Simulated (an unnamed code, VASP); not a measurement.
**One calculation of MgGeSb2, two programs**

Contents of POSCAR:

```
MgGeSb2
1.0
    4.4024110354      0.0000000000      0.0000000000
    0.0000000000      4.4024110354      0.0000000000
    0.0000000000      0.0000000000      6.4951828979
Mg Sb Ge
1 2 1
Direct
    0.0000000000      0.0000000000      0.0000000000
    0.0000000000      0.5000000000      0.2607511150
    0.5000000000      0.0000000000      0.7392488850
    0.5000000000      0.5000000000      0.5000000000
```

Contents of INCAR.step1:

```
SYSTEM = MgGeSb2
PREC = Accurate
ENCUT = 520
EDIFF = 1E-5
ISMEAR = -1
SIGMA = 0.02
LREAL = .FALSE.
LASPH = .TRUE.
NELM = 120
ALGO = Normal
ISIF = 2
LWAVE = .TRUE.
LCHARG = .FALSE.
GGA = PE
NBANDS = 21
GGA_COMPAT = .FALSE.
KPAR = 4
```

INCAR.step2

```
SYSTEM = MgGeSb2
PREC = Accurate
ENCUT = 520
EDIFF = 1E-6
ISMEAR = -1
SIGMA = 0.02
LREAL = .FALSE.
LASPH = .TRUE.
NELM = 120
ALGO = Normal
ISIF = 2
LWAVE = .FALSE.
LCHARG = .FALSE.
GGA = PE
LHFCALC = .TRUE.
AEXX = 0.25
PRECFOCK = Normal
ISTART = 1
NBANDS = 21
GGA_COMPAT = .FALSE.
KPAR = 4
```

The input KPOINTS:

```
regular mesh
0
G
  4 4 4
  0 0 0
```

Input for the unnamed code:

```yaml
crystal:
  lattice:
    - [4.4024110354, 0.0, 0.0]
    - [0.0, 4.4024110354, 0.0]
    - [0.0, 0.0, 6.4951828979]
  atoms:
    - { symbol: Mg, position: [0.0, 0.0, 0.0] }
    - { symbol: Sb, position: [0.0, 0.5, 0.260751115] }
    - { symbol: Ge, position: [0.5, 0.5, 0.5] }
    - { symbol: Sb, position: [0.5, 0.0, 0.739248885] }
kpoints:
  mp_grid: { grid: [4, 4, 4] }
hamiltonian:
  xc: pbe0
scf:
  occupations: { method: fermi_dirac, width: 0.02 }
  n_extra_bands: 5
output:
  forces: true
  stress: true
  eigenvalues: true
```

Alike in both runs: task single point; functional PBE0; k mesh 4 × 4 × 4; occupations fermi-dirac, width 0.02 eV; no spin polarisation.

|  | VASP | unnamed code |
| --- | --- | --- |
| version | VASP 6.6.1 | unnamed code |
| potentials or method | VASP PAW PBE potentials, release 64 (Mg, Sb, Ge_d) | plane waves, PAW |
| plane-wave cutoff (eV) | 520 | 420 |
| valence electrons in the cell | 26 | 54 |

|  | VASP | unnamed code | unnamed code less VASP |
| --- | --- | --- | --- |
| pressure (GPa) | -0.6 | -0.2 | +0.46 |
| rms of the force components (eV/Å) | 0.042 | 0.040 | -0.0019 |

VASP's potentials hold 26 valence electrons a cell and the unnamed code's 54, so a difference there can come from the potentials and not from the codes. The unnamed code's warnings: filled band counts differ across k points, stress exchange threshold loose, stress scf threshold loose.

Spin-orbit coupling is off throughout.
